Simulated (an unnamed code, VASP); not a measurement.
# HfSnO4 in VASP and in the unnamed code

```
CELL_PARAMETERS angstrom
3.42894 -3.45523 0.00000
3.42894 3.45523 0.00000
0.00000 0.00000 3.22767
ATOMIC_POSITIONS crystal
Hf 0.00000 0.00000 0.00000
Sn 0.50000 0.50000 0.50000
O 0.19437 0.19437 0.50000
O 0.69435 0.30565 0.00000
O 0.30565 0.69435 0.00000
O 0.80563 0.80563 0.50000
```

Alike in both runs: functional PBE; k mesh 4 × 4 × 6; occupations gaussian, width 0.1 eV; no spin polarisation.

The unnamed code relaxed the structure, and its values are those at the end. VASP's run is a single point on that final structure, the one shown.

```csv
,VASP,unnamed code
version,VASP 6.6.1,unnamed code
potentials or method,"VASP PAW PBE potentials, release 64 (Hf_pv, Sn_d, O)","scalar-relativistic, plane waves, PAW"
plane-wave cutoff (eV),520,420
valence electrons in the cell,48,64
```

VASP gave:

- gap on the k mesh at the Fermi level (eV): 2.13
- least direct gap on the mesh (eV): 2.13
- pressure (GPa): -1.1
- rms of the force components (eV/Å): 0.098

Question: What did the unnamed code give for the same quantities?

Answer: gap on the k mesh at the Fermi level (eV): 2.16; least direct gap on the mesh (eV): 2.16; pressure (GPa): 0.0; rms of the force components (eV/Å): 0.002.

VASP's potentials hold 48 valence electrons a cell and the unnamed code's 64, so a difference there can come from the potentials and not from the codes.

Spin-orbit coupling is off throughout.

Time and hardware:

- unnamed code: 15 s of wall time on 1 thread of an AMD EPYC 9R45 (Zen 5), started by `dft run input.yaml --threads 1 --pin off --max-ram 2560MiB --backend cpu --events-out ev --progress --plain --runs-dir out`.

Each time is that of a single run on a host shared with other jobs, which can slow it. The unnamed code's time covers its whole relaxation, of 7 steps. The unnamed code was a development build.
